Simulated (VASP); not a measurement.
Write the native input for VASP 6.6.1 that does the following.

```yaml
Task: single point
Functional: PBE
Potentials_or_basis: VASP PAW PBE potentials, release 64 (B, As)
Cutoff: 500 eV
k_mesh: 4 × 4 × 4
Occupations: gaussian, width 0.01 eV
Spin: no spin polarisation
Dipole_correction: no
Further_INCAR_settings: ALGO = Normal; EDIFF = 1e-06; NBANDS = 11
```

The structure of BAs lies in POSCAR:

```
BAs
1.0
    0.0000000000      2.3918698977      2.3918698977
    2.3918698977      0.0000000000      2.3918698977
    2.3918698977      2.3918698977      0.0000000000
B As
1 1
Direct
    0.0000000000      0.0000000000      0.0000000000
    0.2500000000      0.2500000000      0.2500000000
```

These files were run (other wordings do the same):

INCAR

```
SYSTEM = BAs
PREC     = Accurate       ! precision mode
ENCUT    = 500            ! plane-wave cutoff, eV
EDIFF    = 1E-6           ! SCF threshold, eV
ISMEAR   = 0              ! smearing method
SIGMA    = 0.01           ! smearing width, eV
LREAL    = .False.        ! projectors in reciprocal space
LASPH    = .True.         ! aspherical terms in the spheres
NELM     = 120            ! most SCF steps
ALGO     = Normal         ! electronic algorithm
ISIF     = 2              ! what is computed and relaxed
LWAVE    = .False.        ! write WAVECAR
LCHARG   = .False.        ! write CHGCAR
GGA      = PE             ! functional
NBANDS   = 11             ! bands
GGA_COMPAT= .False.
```

KPOINTS

```
Automatic mesh
0
Gamma
  4 4 4
  0 0 0
```

Potentials or basis: VASP PAW PBE potentials, release 64 (B, As).

The run is started by

```console
$ cat potpaw_PBE.64/B/POTCAR potpaw_PBE.64/As/POTCAR > POTCAR
$ mpirun -np 1 vasp_std > vasp.out
```

It gave:

* Pressure: 3.4 GPa
* Band gap on the k mesh: 1.42 eV, indirect (least direct gap 3.25 eV)

Caveat: the k points lie up to 0.57 Å⁻¹ apart.

Run time: 3.8 s on 1 thread of Intel(R) Xeon(R) Platinum 8375C CPU @ 2.90GHz (Ice Lake) (shared host), peak memory 0.15 GiB.
